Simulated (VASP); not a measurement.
Here is a VASP 6.6.1 calculation.

Contents of INCAR:

```
ALGO = Normal ; EDIFF = 1E-6
ENCUT = 520 ; ISIF = 2
ISMEAR = -1 ; LASPH = True
LCHARG = True ; LELF = True
LREAL = False ; LVHAR = True
LWAVE = False ; NBANDS = 11
NELM = 60 ; PREC = Accurate
SIGMA = 0.08
```

Contents of KPOINTS:

```
k-points
0
Gamma
  10 10 10
```

Contents of POSCAR:

```
Sr
1.0
    0.0000000000      2.9815030000      3.0423500000
    2.9815030000      0.0000000000      3.0423500000
    2.9815030000      2.9815030000      0.0000000000
Sr
1
Direct
    0.0000000000      0.0000000000      0.0000000000
```

Potentials or basis: VASP PAW LDA potentials, release 64 (Sr_sv).

Launch:

```sh
$ cat potpaw_LDA.64/Sr_sv/POTCAR > POTCAR
$ mpirun -np 1 vasp_std > vasp.out
```

What does it give for the pressure?

-1.2 GPa.

Estimate the band gap on the k mesh.

zero (bands 5 and 6 overlap by 0.04 eV).

Stress tensor (GPa, compression positive):
```
-1.17  0.00  0.00
 0.00 -1.17  0.00
 0.00  0.00 -1.28
```

Caveat: the cell differs from its parent crystal (equal xx and yy strain of -2 %).

The LDA single point behind this needed 32 s (wall time) on one MPI rank of Intel Xeon 8481C. The host was shared, so the time is rough.
